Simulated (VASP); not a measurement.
# MnO (P6_3mc) in VASP: further runs, part 2 of 2

VASP 6.6.1.

**3. Single point, PBEsol+U, collinear spin, ferromagnetic start**

POSCAR

```
MnO
1.0
    3.3717000000      0.0000000000      0.0000000000
   -1.6858500000      2.9199778539      0.0000000000
    0.0000000000      0.0000000000      5.3855000000
Mn O
2 2
Direct
    0.6666666667      0.3333333333      0.5109600000
    0.3333333333      0.6666666667      0.0109600000
    0.6666666667      0.3333333333      0.8754700000
    0.3333333333      0.6666666667      0.3754700000
```

INCAR.step1

```
SYSTEM = MnO
PREC = Accurate ; ENCUT = 520
EDIFF = 1E-6 ; ISMEAR = -1
SIGMA = 0.05 ; LREAL = .FALSE.
LASPH = .TRUE. ; NELM = 150
ALGO = Normal ; ISIF = 2
LWAVE = .FALSE. ; LCHARG = .TRUE.
ISPIN = 2 ; MAGMOM = 4 4 0 0
LMAXMIX = 4 ; LDAU = .TRUE.
LDAUTYPE = 2 ; LDAUL = 2 -1
LDAUU = 8 0 ; LDAUJ = 0 0
LDAUPRINT = 1 ; GGA = PS
NBANDS = 31
```

KPOINTS.step1

```
regular mesh
0
G
  9 9 5
  0 0 0
```

INCAR.step2

```
SYSTEM = MnO
PREC = Accurate ; ENCUT = 520
EDIFF = 1E-6 ; ISMEAR = -5
SIGMA = 0.05 ; LREAL = .FALSE.
LASPH = .TRUE. ; NELM = 150
ALGO = Normal ; ISIF = 2
LWAVE = .FALSE. ; LCHARG = .FALSE.
ISPIN = 2 ; MAGMOM = 4 4 0 0
LORBIT = 11 ; LMAXMIX = 4
LDAU = .TRUE. ; LDAUTYPE = 2
LDAUL = 2 -1 ; LDAUU = 8 0
LDAUJ = 0 0 ; LDAUPRINT = 1
GGA = PS ; NBANDS = 31
NEDOS = 2001 ; ICHARG = 11
```

KPOINTS.step2

```
regular mesh
0
G
  14 14 8
  0 0 0
```

Potentials or basis: VASP PAW PBE potentials, release 64 (Mn_pv, O).

On the command line:

```bash
$ cat potpaw_PBE.64/Mn_pv/POTCAR potpaw_PBE.64/O/POTCAR > POTCAR
$ cp INCAR.step1 INCAR
$ cp KPOINTS.step1 KPOINTS
$ mpirun -np 1 vasp_std > vasp.out
$ cp INCAR.step2 INCAR
$ cp KPOINTS.step2 KPOINTS
$ mpirun -np 1 vasp_std > vasp.out
```

OUTCAR:

```text
SYSTEM = MnO
   PREC = Accurate
   ENCUT = 520
   EDIFF = 1E-6
   ISMEAR = -5
   LREAL = .FALSE.
   LASPH = .TRUE.
   NELM = 150
   ISIF = 2
   ISPIN = 2
   LORBIT = 11
   GGA = PS
   ICHARG = 11

 ion  position               nearest neighbor table
   1  0.667  0.333  0.511-   3 1.96   4 2.08   4 2.08   4 2.08
   2  0.333  0.667  0.011-   4 1.96   3 2.08   3 2.08   3 2.08
   3  0.667  0.333  0.875-   1 1.96   2 2.08   2 2.08   2 2.08
   4  0.333  0.667  0.375-   2 1.96   1 2.08   1 2.08   1 2.08

  LATTYP: Found a hexagonal cell.
 ALAT       =     3.3717000000
 C/A-ratio  =     1.5972654744

  Lattice vectors:

 A1 = (   3.3717000000,   0.0000000000,   0.0000000000)
 A2 = (  -1.6858500000,   2.9199778539,   0.0000000000)
 A3 = (   0.0000000000,   0.0000000000,   5.3855000000)

Analysis of symmetry for initial positions (statically):
=====================================================================
 Subroutine PRICEL returns:
 Original cell was already a primitive cell.

[... 1911 lines left out ...]
  FORCE on cell =-STRESS in cart. coord.  units (eV):
  Direction    XX          YY          ZZ          XY          YZ          ZX
  --------------------------------------------------------------------------------------
  -------------------------------------------------------------------------------------
  Total        1.8334266      1.8334266      5.3879386      0.0000000      0.0000000      0.0000000
  in kB       55.4012535     55.4012535    162.8091104      0.0000000      0.0000000      0.0000000
  external PRESSURE =      91.2038724 kB  Pullay stress =       0.0000000 kB

 VOLUME and BASIS-vectors are now :
 -----------------------------------------------------------------------------
  energy-cutoff  :      520.00
  volume of cell :       53.02
      direct lattice vectors                 reciprocal lattice vectors
     3.371700000  0.000000000  0.000000000     0.296586292  0.171234175  0.000000000
    -1.685850000  2.919977854  0.000000000     0.000000000  0.342468351  0.000000000
     0.000000000  0.000000000  5.385500000     0.000000000  0.000000000  0.185683781

 POSITION                                       TOTAL-FORCE (eV/Angst)
 -----------------------------------------------------------------------------------
      1.68585      0.97333      2.75178        -0.000000      0.000000     -1.017318
     -0.00000      1.94665      0.05903         0.000000     -0.000000     -1.017318
      1.68585      0.97333      4.71484        -0.000000     -0.000000      1.017318
     -0.00000      1.94665      2.02209         0.000000      0.000000      1.017318
 -----------------------------------------------------------------------------------
    total drift:                               -0.000000     -0.000000      0.001488

  FREE ENERGIE OF THE ION-ELECTRON SYSTEM (eV)
  ---------------------------------------------------
  free  energy   TOTEN  =       -30.4038416078 eV

  energy  without entropy=      -30.4038416078  energy(sigma->0) =      -30.40384161

 total charge

# of ion       s       p       d       tot
------------------------------------------
    1        0.250   6.241   4.969  11.460
    2        0.250   6.241   4.969  11.460
    3        1.547   3.483   0.000   5.029
    4        1.547   3.483   0.000   5.029
--------------------------------------------------
tot          3.593  19.447   9.938  32.978

 magnetization (x)

# of ion       s       p       d       tot
------------------------------------------
    1        0.035   0.052   4.619   4.706
    2        0.035   0.052   4.619   4.706
    3        0.007   0.036   0.000   0.044
    4        0.007   0.036   0.000   0.044
--------------------------------------------------
tot          0.085   0.177   9.237   9.499
```

It took 3.6 min on 1 thread of Intel Xeon Platinum 8488C (Sapphire Rapids), shared host; peak memory 0.38 GiB.

Results:

```yaml
Net_moment: 10.00 μB per cell
Site_moments: Mn +4.71; O +0.04 μB
Valence_electrons_inside_the_program's_atomic_spheres: Mn 11.46; O 5.03
```

Levels at points of the mesh, in eV from the valence-band top:
Spin up:
| k point | band 21 | band 22 | band 23 | band 24 | band 25 | band 26 | band 27 | band 28 |
| --- | --- | --- | --- | --- | --- | --- | --- | --- |
| (0.00, 0.00, 0.00) | -1.05 | -0.13 | -0.05 | -0.05 | 0.14 | 5.03 | 6.84 | 12.54 |
| (0.50, 0.00, 0.00) | -2.72 | -2.54 | -1.20 | -0.73 | 5.23 | 5.46 | 6.64 | 8.56 |
| (0.00, 0.00, 0.50) | -0.55 | -0.55 | -0.55 | -0.55 | 2.56 | 2.56 | 9.62 | 9.62 |
| (0.50, 0.00, 0.50) | -1.51 | -1.51 | -1.34 | -1.34 | 4.90 | 4.90 | 7.54 | 7.54 |
Spin down:
```csv
k point,band 10,band 11,band 12,band 13,band 14,band 15,band 16,band 17,band 18,band 19
"(0.00, 0.00, 0.00)",-2.96,-2.86,-2.86,-2.83,-2.83,1.10,4.77,5.77,5.77,6.55
"(0.50, 0.00, 0.00)",-4.24,-3.71,-3.13,-3.05,-2.88,3.82,4.18,5.00,5.94,6.46
"(0.00, 0.00, 0.50)",-4.23,-2.85,-2.85,-2.85,-2.85,3.17,3.17,6.44,6.44,6.44
"(0.50, 0.00, 0.50)",-4.84,-3.10,-3.10,-2.97,-2.97,4.12,4.12,5.76,5.76,6.81
```

Eigenvalues of the final occupation matrices:
```
    site  spin  trace               eigenvalues
site 1 d     1   4.81  0.96 0.96 0.97 0.97 0.97
site 1 d     2   0.18  0.02 0.02 0.04 0.04 0.06
site 2 d     1   4.81  0.96 0.96 0.97 0.97 0.97
site 2 d     2   0.18  0.02 0.02 0.04 0.04 0.06
```

Caveat: the PAW data sets were made with another functional, which shifts forces and pressure a little; the run started ferromagnetic, and an antiferromagnetic order may lie lower in energy.

**4. Single point, PBEsol+U, collinear spin, ferromagnetic start**

POSCAR is that of step 3.

INCAR.step1

```
ALGO = Normal
EDIFF = 1E-6
ENCUT = 520
GGA = PS
GGA_COMPAT = False
ISIF = 2
ISMEAR = -1
ISPIN = 2
LASPH = True
LCHARG = True
LDAU = True
LDAUJ = 0 0
LDAUL = 2 -1
LDAUPRINT = 1
LDAUTYPE = 2
LDAUU = 5 0
LMAXMIX = 4
LORBIT = 11
LREAL = False
LWAVE = False
MAGMOM = 4 4 0 0
NBANDS = 31
NEDOS = 2001
NELM = 200
PREC = Accurate
SIGMA = 0.05
```

KPOINTS.step1

```
k-points
0
Gamma
  9 9 5
```

INCAR.step2

```
ALGO = Normal
EDIFF = 1E-6
ENCUT = 520
GGA = PS
GGA_COMPAT = False
ICHARG = 11
ISIF = 2
ISMEAR = -5
ISPIN = 2
LASPH = True
LCHARG = False
LDAU = True
LDAUJ = 0 0
LDAUL = 2 -1
LDAUPRINT = 1
LDAUTYPE = 2
LDAUU = 5 0
LMAXMIX = 4
LORBIT = 11
LREAL = False
LWAVE = False
MAGMOM = 4 4 0 0
NBANDS = 31
NEDOS = 2001
NELM = 200
PREC = Accurate
SIGMA = 0.05
```

KPOINTS.step2

```
k-points
0
Gamma
  14 14 8
```

On the command line:

```bash
$ cat potpaw_PBE.64/Mn_pv/POTCAR potpaw_PBE.64/O/POTCAR > POTCAR
$ cp INCAR.step1 INCAR
$ cp KPOINTS.step1 KPOINTS
$ mpirun -np 1 vasp_std > vasp.out
$ cp INCAR.step2 INCAR
$ cp KPOINTS.step2 KPOINTS
$ mpirun -np 1 vasp_std > vasp.out
```

Wall time 7.7 min (1 thread of Oxide Virtual Turin-like, shared host); peak memory 0.35 GiB.

The run converged. Its results:

| Quantity | Value |
| --- | --- |
| Net moment | 10.00 μB per cell |
| Site moments | Mn +4.62; O +0.09 μB |
| Valence electrons inside the program's atomic spheres | Mn 11.45; O 5.02 |

Levels at points of the mesh, in eV from the valence-band top:
Spin up:
| k point | band 22 | band 23 | band 24 | band 25 | band 26 | band 27 |
| --- | --- | --- | --- | --- | --- | --- |
| (0.00, 0.00, 0.00) | -0.57 | -0.02 | -0.02 | 0.10 | 4.57 | 6.44 |
| (0.50, 0.00, 0.00) | -2.55 | -1.10 | -0.75 | 4.78 | 5.07 | 6.38 |
| (0.00, 0.00, 0.50) | -0.56 | -0.56 | -0.56 | 2.10 | 2.10 | 9.21 |
| (0.50, 0.00, 0.50) | -1.51 | -1.33 | -1.33 | 4.54 | 4.54 | 7.07 |
Spin down:
```tsv
k point	band 10	band 11	band 12	band 13	band 14	band 15	band 16	band 17	band 18	band 19
(0.00, 0.00, 0.00)	-3.64	-3.52	-3.52	-3.43	-3.43	0.70	3.60	4.06	4.06	5.00
(0.50, 0.00, 0.00)	-4.78	-4.23	-3.70	-3.56	-3.50	2.69	3.01	3.73	4.49	4.74
(0.00, 0.00, 0.50)	-4.79	-3.48	-3.48	-3.48	-3.48	2.67	2.67	4.66	4.66	4.66
(0.50, 0.00, 0.50)	-5.34	-3.68	-3.68	-3.53	-3.53	3.15	3.15	4.35	4.35	4.98
```

Eigenvalues of the final occupation matrices:
| site | spin | trace | eigenvalues |
| --- | --- | --- | --- |
| site 1 d | 1 | 4.76 | 0.95 0.95 0.95 0.95 0.95 |
| site 1 d | 2 | 0.22 | 0.02 0.02 0.06 0.06 0.07 |
| site 2 d | 1 | 4.76 | 0.95 0.95 0.95 0.95 0.95 |
| site 2 d | 2 | 0.22 | 0.02 0.02 0.06 0.06 0.07 |

Caveat: the PAW data sets were made with another functional, which shifts forces and pressure a little; the run started ferromagnetic, and an antiferromagnetic order may lie lower in energy. The state reached can hang on the start; a lower one may exist.

**5. The runs side by side**

| U | moment (μB) |
| --- | --- |
| Mn d U = 3.0 eV | 10.00 |
| Mn d U = 8.0 eV | 10.00 |
| Mn d U = 5.0 eV | 10.00 |

Alike in all rows: task single point; level PBEsol+U; potentials or basis VASP PAW PBE potentials, release 64 (Mn_pv, O); spin collinear, ferromagnetic start; cell as given; k mesh 9 × 9 × 5; cutoff (eV) 520; smearing fermi-dirac 0.05 eV.

Caveats: the PAW data sets were made with another functional, which shifts forces and pressure a little; the run started ferromagnetic, and an antiferromagnetic order may lie lower in energy.

Absolute energies hang on the potentials; compare differences alone.
